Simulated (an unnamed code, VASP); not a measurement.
## One calculation of C, two programs

```
C
1.0
     2.46062    0.00000    0.00000
    -1.23031    2.13096    0.00000
     0.00000    0.00000    8.40566
C
8
Direct
  0.00000 0.00000 0.09586
  0.00000 0.00000 0.59586
  0.00000 0.00000 0.40414
  0.00000 0.00000 0.90414
  0.33333 0.66667 0.15327
  0.66667 0.33333 0.65327
  0.33333 0.66667 0.34673
  0.66667 0.33333 0.84673
```

Change from the starting cell: mode 21 frozen in at +0.024 Å, strain +e along z and -e/2 along x and y +0.0233.

Alike in both runs: task single point; functional LDA; k mesh 12 × 12 × 4; occupations gaussian, width 0.05 eV; no spin polarisation.

```csv
,VASP,unnamed code
version,VASP 6.6.1,unnamed code
potentials or method,"VASP PAW LDA potentials, release 64 (C), cutoff 520 eV","scalar-relativistic, plane waves, PAW"
valence electrons in the cell,32,32
```

The unnamed code gave:

* gap on the k mesh at the Fermi level (eV): 3.43
* least direct gap on the mesh (eV): 3.43
* pressure (GPa): 3.1
* traceless stress, the component that is largest in VASP (GPa): -27.87
* rms of the force components (eV/Å): 0.821

Question: Which values does VASP return?

Answer: gap on the k mesh at the Fermi level (eV): 3.43; least direct gap on the mesh (eV): 3.43; pressure (GPa): 4.9; traceless stress, the component that is largest in VASP (GPa): -28.24; rms of the force components (eV/Å): 0.834.

LDA's correlation is that of Perdew and Zunger in VASP and of Perdew and Wang (1992) in the unnamed code. Atom by atom the forces differ by 0.013 eV/Å (rms over components).

Time and hardware:

- unnamed code: 4.2 s of wall time on 2 threads of an Arm Neoverse N1, started by `dft run input.yaml --threads 2 --pin off --max-ram 4096MiB --backend cpu --events-out ev --progress --plain --runs-dir out`.

Each run was timed once on a shared host, so it is rough. A run may also have computed things that aren't shown. The unnamed code was a development build. These times show the scale of the cost.
